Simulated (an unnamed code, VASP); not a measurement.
## One calculation of Si, two programs

```xyz
4
Lattice="0.0000 -2.7348 -2.7348 0.0000 2.7348 -2.7348 5.4695 0.0000 0.0000" Properties=species:S:1:pos:R:3 pbc="T T T"
Si    0.0000   -0.0454   -2.7571
Si    2.7348    0.0454    0.0223
Si    1.3674   -1.3957   -4.0277
Si    4.1021   -1.3390   -1.4418
```

Change from the starting cell: mode 4 frozen in at -0.029 Å and mode 9 at -0.060 Å (largest displacements).

Alike in both runs: task single point; functional PBE; k mesh 8 × 8 × 6; occupations gaussian, width 0.05 eV; no spin polarisation.

|  | VASP | unnamed code |
| --- | --- | --- |
| version | VASP 6.6.1 | unnamed code |
| potentials or method | VASP PAW PBE potentials, release 64 (Si) | scalar-relativistic, plane waves, PAW |
| plane-wave cutoff (eV) | 520 | 420 |
| valence electrons in the cell | 16 | 16 |

The unnamed code gave:

```
gap on the k mesh at the Fermi level (eV)                     : 0.55
least direct gap on the mesh (eV)                             : 0.66
pressure (GPa)                                                : 0.7
traceless stress, the component that is largest in VASP (GPa) : 0.31
rms of the force components (eV/Å)                            : 0.717
```

Task: What did VASP give for the same quantities?

Result: gap on the k mesh at the Fermi level (eV): 0.55; least direct gap on the mesh (eV): 0.66; pressure (GPa): 0.6; traceless stress, the component that is largest in VASP (GPa): 0.31; rms of the force components (eV/Å): 0.715.

Atom by atom the forces differ by 0.002 eV/Å (rms over components). The functional is the same, so the differences come from potentials, cutoffs and numerics.

Time and hardware:

- unnamed code: 38 s of wall time on 1 thread of an Arm Neoverse N1, started by `dft run input.yaml --threads 1 --pin off --max-ram 2048MiB --backend cpu --events-out ev --progress --plain --runs-dir out`.

Each time is that of a single run on a host shared with other jobs, which can slow it. A run may also have computed things that aren't shown. The unnamed code was a development build.
